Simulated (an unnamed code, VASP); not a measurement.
## Two plane-wave programs on TiO2

File INCAR:

```
PREC = Accurate ; ENCUT = 600
EDIFF = 1E-7 ; ISMEAR = -1
SIGMA = 0.05 ; LREAL = F
LASPH = T ; NELM = 100
ALGO = Normal ; ISIF = 3
LWAVE = F ; LCHARG = F
GGA = RE ; IVDW = 13
IBRION = 2 ; NSW = 60
EDIFFG = -0.01
```

KPOINTS

```
regular mesh
0
Gamma
  10 10 10
```

The input POSCAR:

```
TiO2
1.0
   -1.8921000000      1.8921000000      4.7573000000
    1.8921000000     -1.8921000000      4.7573000000
    1.8921000000      1.8921000000     -4.7573000000
Ti O
2 4
Direct
    0.7500000000      0.2500000000      0.5000000000
    0.0000000000      0.0000000000      0.0000000000
    0.7919000000      0.7919000000      0.0000000000
    0.5419000000      0.0419000000      0.5000000000
    0.9581000000      0.4581000000      0.5000000000
    0.2081000000      0.2081000000      0.0000000000
```

File input.yaml:

```yaml
crystal:
  lattice:
    - [-1.8921, 1.8921, 4.7573]
    - [1.8921, -1.8921, 4.7573]
    - [1.8921, 1.8921, -4.7573]
  atoms:
    - { symbol: Ti, position: [0.75, 0.25, 0.5] }
    - { symbol: Ti, position: [0.0, 0.0, 0.0] }
    - { symbol: O, position: [0.7919, 0.7919, 0.0] }
    - { symbol: O, position: [0.5419, 0.0419, 0.5] }
    - { symbol: O, position: [0.9581, 0.4581, 0.5] }
    - { symbol: O, position: [0.2081, 0.2081, 0.0] }
hamiltonian:
  xc: revpbe
  pseudopotentials: { kind: paw }
  dispersion: d4
kpoints:
  mp_grid: { grid: [10, 10, 10] }
scf:
  occupations: { method: fermi_dirac, width: 0.05 }
output:
  forces: true
  stress: true
relax:
  f_tol: 0.01
  max_steps: 40
  cell: { stress_tol: 0.05 }
```

Alike in both runs: task relaxation of cell and atoms; functional revPBE; dispersion D4; k mesh 10 × 10 × 10; occupations fermi-dirac, width 0.05 eV; no spin polarisation.

|  | VASP | unnamed code |
| --- | --- | --- |
| version | VASP 6.6.1 | unnamed code |
| potentials or method | VASP PAW PBE potentials, release 64 (Ti_sv, O) | unnamed-code PAW |
| plane-wave cutoff (eV) | 600 | 420 |
| valence electrons in the cell | 48 | 48 |

The unnamed code gave:

```
relaxed volume (Å³/atom)                                                      : 11.37
relaxed length of the cell vector where the two differ most in proportion (Å) : 5.466
```

Q: Which values does VASP return?

A: Relaxed volume (Å³/atom): 11.39; relaxed length of the cell vector where the two differ most in proportion (Å): 5.474.

VASP's potentials were made for PBE, not for revPBE.

Noted on the unnamed code's run: the plane-wave basis is chosen anew once the cell has moved, so the energies of steps on either side of that aren't comparable.

How long it took:

- unnamed code: 60 s of wall time on 2 threads of an Intel Xeon at 2.5 GHz (Skylake/Cascade Lake), started by `dft run input.yaml --threads 2 --pin off --max-ram 5632MiB --backend cpu --events-out ev --progress --plain --runs-dir out`.

Each run was timed once on a shared host, so it is rough. The unnamed code's time covers its whole relaxation, of 6 steps. The unnamed code was a development build. These times show the scale of the cost.
